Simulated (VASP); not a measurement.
Wanted: the native input for a VASP 6.6.1 run.

```yaml
Task: single point
Functional: PBEsol
Potentials_or_basis: VASP PAW PBE potentials, release 64 (Sn_d, H)
Cutoff: 520 eV
k_mesh: 3 × 6 × 1
Occupations: gaussian, width 0.05 eV
Spin: no spin polarisation
Dipole_correction: yes
Further_INCAR_settings: ALGO = Normal; EDIFF = 1e-07; NBANDS = 85
```

The structure of Sn5H2 lies in POSCAR:

```
Sn5H2
1.0
    9.2511606991      0.0000000000      0.0000000000
    0.0000000000      4.6255803495      0.0000000000
    0.0000000000      0.0000000000     20.4076949379
Sn H
10 4
Direct
    0.5000000000      0.0000000000      0.2457963278
    0.0000000000      0.0000000000      0.2457963278
    0.7500000000      0.0000000000      0.3259322579
    0.2500000000      0.0000000000      0.3259322579
    0.7378227431      0.5000000000      0.4097398516
    0.2644351207      0.5000000000      0.4054793923
   -0.0000267613      0.5000000000      0.4881899153
    0.4931106350      0.5000000000      0.5008017597
    0.1576500808      0.0000000000      0.5259590166
    0.4388091921      0.0000000000      0.5880924425
    0.5092148627      0.3035343313      0.1962100729
    0.5092148627     -0.3035343313      0.1962100729
   -0.0092148627     -0.3035343313      0.1962100729
   -0.0092148627      0.3035343313      0.1962100729
```

The input as run:

INCAR

```
PREC = Accurate ; ENCUT = 520
EDIFF = 1E-7 ; ISMEAR = 0
SIGMA = 0.05 ; LREAL = False
LASPH = True ; NELM = 80
ALGO = Normal ; ISIF = 2
LWAVE = False ; LCHARG = True
LDIPOL = True ; IDIPOL = 3
DIPOL = 0.5 0.5 0.346 ; GGA = PS
LELF = True ; LVHAR = True
LVACPOTAV = True ; NBANDS = 85
```

KPOINTS

```
regular mesh
0
Gamma
  3 6 1
```

Potentials or basis: VASP PAW PBE potentials, release 64 (Sn_d, H).

Run with:

```console
$ cat potpaw_PBE.64/Sn_d/POTCAR potpaw_PBE.64/H/POTCAR > POTCAR
$ mpirun -np 1 vasp_std > vasp.out
```

Results of the run:

```yaml
Largest_force: 0.443 eV/Å
Band_gap_on_the_k_mesh: 0.22 eV
```

Caveat: the PAW data sets were made with another functional, which shifts forces and pressure a little; spin-orbit coupling is left out, which moves the levels of the heavy elements.

Wall time 17 min on 1 thread of Intel(R) Xeon(R) 6975P-C (Granite Rapids), on a shared host, peak memory 0.98 GiB.
